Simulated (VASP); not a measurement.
# MnS: single point with PBE

The system is MnS.

```xyz
4
Lattice="3.9760 0.0000 0.0000 -1.9880 3.4433 0.0000 0.0000 0.0000 6.4320" Properties=species:S:1:pos:R:3 pbc="T T T"
Mn    0.0000    2.2955    0.0000
Mn    1.9880    1.1478    3.2160
S     0.0000    2.2955    2.4763
S     1.9880    1.1478    5.6923
```

```yaml
Program: VASP 6.6.1
Task: single point
Functional: PBE
Potentials_or_basis: VASP PAW PBE potentials, release 64 (Mn_pv, S)
Cutoff: 520 eV
k_mesh: 12 × 12 × 6
Occupations: gaussian, width 0.05 eV
Spin: collinear spin, ferromagnetic start
Starting_moments: "[4.0, 4.0, 0.0, 0.0] μB"
Dipole_correction: no
Further_INCAR_settings: ALGO = Normal; EDIFF = 1e-06; NBANDS = 31
```

```json
{
  "Pressure": "1.4 GPa",
  "Largest force": "0.189 eV/Å",
  "Net moment": "9.95 μB per cell",
  "Site moments": "Mn +4.36; S +0.10 μB",
  "Valence electrons inside the program's atomic spheres": "Mn 11.37; S 3.77"
}
```

Forces in eV/Å, atoms in the order of the input:
```
Mn   0.000  0.000  0.189
Mn   0.000  0.000  0.189
S    0.000  0.000 -0.189
S    0.000  0.000 -0.189
```

Stress tensor (GPa, compression positive):
```
2.05 0.00 0.00
0.00 2.05 0.00
0.00 0.00 0.18
```

Levels at points of the mesh, in eV from the Fermi level:
Spin up:
```tsv
k point	band 22	band 23	band 24	band 25	band 26	band 27
(0.00, 0.00, 0.00)	-0.08	0.16	0.16	0.97	2.55	5.64
(0.50, 0.00, 0.00)	-2.25	-1.27	-0.98	3.39	3.54	4.23
(0.00, 0.00, 0.50)	-0.33	-0.33	-0.33	2.55	2.55	5.47
(0.50, 0.00, 0.50)	-1.60	-1.45	-1.45	2.99	2.99	4.87
```
Spin down:
| k point | band 10 | band 11 | band 12 | band 13 | band 14 | band 15 | band 16 | band 17 | band 18 | band 19 |
| --- | --- | --- | --- | --- | --- | --- | --- | --- | --- | --- |
| (0.00, 0.00, 0.00) | -3.43 | -3.43 | -3.40 | -3.40 | -3.19 | 0.52 | 0.52 | 0.96 | 1.00 | 1.00 |
| (0.50, 0.00, 0.00) | -4.67 | -4.02 | -3.49 | -3.39 | -3.28 | 0.03 | 0.38 | 0.63 | 0.83 | 0.87 |
| (0.00, 0.00, 0.50) | -4.33 | -3.42 | -3.42 | -3.42 | -3.42 | 0.81 | 0.81 | 0.81 | 0.81 | 1.78 |
| (0.50, 0.00, 0.50) | -5.18 | -3.39 | -3.39 | -3.39 | -3.39 | 0.52 | 0.52 | 0.87 | 0.87 | 0.95 |

Wall time 8.6 min on 1 thread of Intel Xeon 8259CL (shared host), peak memory 0.43 GiB.

Caveat: semilocal functionals often make such compounds metallic where correlation or magnetic order opens a gap, which also shifts bond lengths; the run started ferromagnetic, and an antiferromagnetic order may lie lower in energy. With open d or f shells a metallic result of PBE can be an artefact of self-interaction; +U or a hybrid may open a gap.
